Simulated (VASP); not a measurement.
Write the native input for VASP 6.6.1 that does the following.

```yaml
Task: relaxation of the atoms
Functional: PBE
Potentials_or_basis: VASP PAW PBE potentials, release 64 (Ti_sv, N, O)
Cutoff: 520 eV
k_mesh: 9 × 9 × 1
Occupations: gaussian, width 0.1 eV
Spin: no spin polarisation
Dipole_correction: yes
Atoms_held_fixed_from_0: "[0, 1, 3, 4]"
Further_INCAR_settings: ALGO = Fast; EDIFF = 1e-06; IBRION = 2; EDIFFG = -0.025; NSW = 50
Atoms_held_along_some_axes_from_0: atom 6 along a and b
```

The structure of Ti3N3O lies in POSCAR:

```
Ti3N3O
1.0
    3.0028555065      0.0000000000      0.0000000000
    0.0000000000      3.0028555065      0.0000000000
    0.0000000000      0.0000000000     19.7584945265
Ti N O
3 3 1
Selective dynamics
Direct
    0.5000000000      0.5000000000      0.2024445736  F F F
    0.0000000000      0.0000000000      0.3072496201  F F F
    0.5000000000      0.5000000000      0.4076776418  T T T
    0.0000000000      0.0000000000      0.2024445736  F F F
    0.5000000000      0.5000000000      0.3055678856  F F F
    0.0000000000      0.0000000000      0.4179718508  T T T
    0.0000000000      0.5000000000      0.4864090818  F F T
```

These files were run (other wordings do the same):

INCAR

```
SYSTEM = Ti3N3O
PREC = Accurate
ENCUT = 520
EDIFF = 1E-6
ISMEAR = 0
SIGMA = 0.1
LREAL = .False.
LASPH = .True.
NELM = 100
ALGO = Fast
ISIF = 2
LWAVE = .False.
LCHARG = .False.
LDIPOL = .True.
IDIPOL = 3
DIPOL = 0.5 0.5 0.333
GGA = PE
IBRION = 2
NSW = 50
EDIFFG = -0.025
```

KPOINTS

```
regular mesh
0
Gamma
  9 9 1
  0 0 0
```

Potentials or basis: VASP PAW PBE potentials, release 64 (Ti_sv, N, O).

Launch:

```bash
$ cat potpaw_PBE.64/Ti_sv/POTCAR potpaw_PBE.64/N/POTCAR potpaw_PBE.64/O/POTCAR > POTCAR
$ mpirun -np 1 vasp_std > vasp.out
```

It gave:

* Energy gained by relaxing: 353.7 meV/atom
* Ionic steps: 22
* Band gap on the k mesh: zero (an odd number of electrons rules out a gap without spin polarisation)

Caveat: an odd number of electrons without spin polarisation forces a metal; a magnetic or distorted state may lie lower.

It took 96 min on 1 thread of Oxide Virtual Turin-like Processor (shared host), peak memory 0.36 GiB.
